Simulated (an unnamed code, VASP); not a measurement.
**Two plane-wave programs on TiC3**

```
Ti C
1.0
     3.93312    0.00000    0.00000
     0.00000    3.93312    0.00000
     0.00000    0.00000    4.68967
Ti C
1 3
Direct
  0.00000 0.00000 0.50000
  0.50000 0.50000 0.50000
  0.00000 0.50000 0.50000
  0.50000 0.00000 0.50000
```

Alike in both runs: functional PBE; k mesh 5 × 5 × 5; occupations gaussian, width 0.2 eV; no spin polarisation.

The unnamed code relaxed the structure, and its values are those at the end. VASP's run is a single point on that final structure, the one shown.

```csv
,VASP,unnamed code
version,VASP 6.6.1,unnamed code
potentials or method,"VASP PAW PBE potentials, release 64 (Ti_sv, C)","scalar-relativistic, plane waves, PAW"
plane-wave cutoff (eV),600,420
valence electrons in the cell,24,24
```

VASP gave:

```
gap on the k mesh at the Fermi level (eV) : none
pressure (GPa)                            : -0.3
```

Task: Which values does the unnamed code return?

Result: gap on the k mesh at the Fermi level (eV): none; pressure (GPa): -0.2.

A gap of «none» marks a metal or a gap that the smearing closes.

Time and hardware:

|  | unnamed code | VASP |
| --- | --- | --- |
| wall time | 4.3 s | not given |
| run on | 1 thread | 1 core |
| processor | AMD EPYC 9R45 (Zen 5) | Intel Xeon 8259CL |
| launch command | `dft run input.yaml --threads 1 --pin off --max-ram 2560MiB --backend cpu --events-out ev --progress --plain --runs-dir out` | `mpirun -np 1 vasp_std > vasp.out` |

Each time is that of a single run on a host shared with other jobs, which can slow it. The unnamed code's time covers its whole relaxation, of 9 steps. The unnamed code was a development build.
